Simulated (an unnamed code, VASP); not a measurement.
## Sr in VASP and in the unnamed code

INCAR

```
  ALGO = Normal
  EDIFF = 1E-6
  ENCUT = 520
  GGA = CA
  ISIF = 2
  ISMEAR = 0
  LASPH = True
  LCHARG = False
  LREAL = False
  LWAVE = False
  NBANDS = 11
  NELM = 80
  PREC = Accurate
  SIGMA = 0.05
```

KPOINTS

```
k-points
0
Gamma
  6 6 8
```

File POSCAR:

```
Sr
1.0
   11.1381641507      0.0000000000      0.0000000000
   -5.5690820754      9.6459331061      0.0000000000
    0.0000000000      0.0000000000      4.3024153091
Sr
1
Direct
    0.0000000000      0.0000000000      0.0000000000
```

Input for the unnamed code:

```yaml
crystal:
  lattice:
    - [11.1381641507, 0.0, 0.0]
    - [-5.5690820754, 9.6459331061, 0.0]
    - [0.0, 0.0, 4.3024153091]
  atoms:
    - { symbol: Sr, position: [0.0, 0.0, 0.0] }
basis:
  ecutwfc: 420
kpoints:
  mp_grid: { grid: [6, 6, 8] }
hamiltonian:
  xc: lda
scf:
  occupations: { method: gaussian, width: 0.05 }
output:
  forces: true
  stress: true
  eigenvalues: true
```

Alike in both runs: task single point; functional LDA; k mesh 6 × 6 × 8; occupations gaussian, width 0.05 eV; no spin polarisation.

|  | VASP | unnamed code |
| --- | --- | --- |
| version | VASP 6.6.1 | unnamed code |
| potentials or method | VASP PAW LDA potentials, release 64 (Sr_sv) | scalar-relativistic, plane waves, PAW |
| plane-wave cutoff (eV) | 520 | 420 |
| valence electrons in the cell | 10 | 10 |

The unnamed code gave:

```
gap on the k mesh at the Fermi level (eV)                     : 0.39
least direct gap on the mesh (eV)                             : 0.40
pressure (GPa)                                                : 0.0
traceless stress, the component that is largest in VASP (GPa) : 0.08
```

**Question.** Which values does VASP return?

**Answer.** gap on the k mesh at the Fermi level (eV): 0.39; least direct gap on the mesh (eV): 0.40; pressure (GPa): 0.0; traceless stress, the component that is largest in VASP (GPa): 0.09.

LDA's correlation is that of Perdew and Zunger in VASP and of Perdew and Wang (1992) in the unnamed code.

Time and hardware:

|  | VASP | unnamed code |
| --- | --- | --- |
| wall time | not given | 4.6 s |
| run on | 1 core | 1 thread |
| processor | Intel Xeon Platinum 8559C (Emerald Rapids) | not recorded |
| launch command | `mpirun -np 1 vasp_std > vasp.out` | `dft run input.yaml --threads 1 --pin off --max-ram 1228MiB --backend cpu --events-out ev --progress --plain --runs-dir out` |

Each run was timed once on a host shared with other jobs, which can slow it. A run may also have computed things that aren't shown. The unnamed code was a development build.
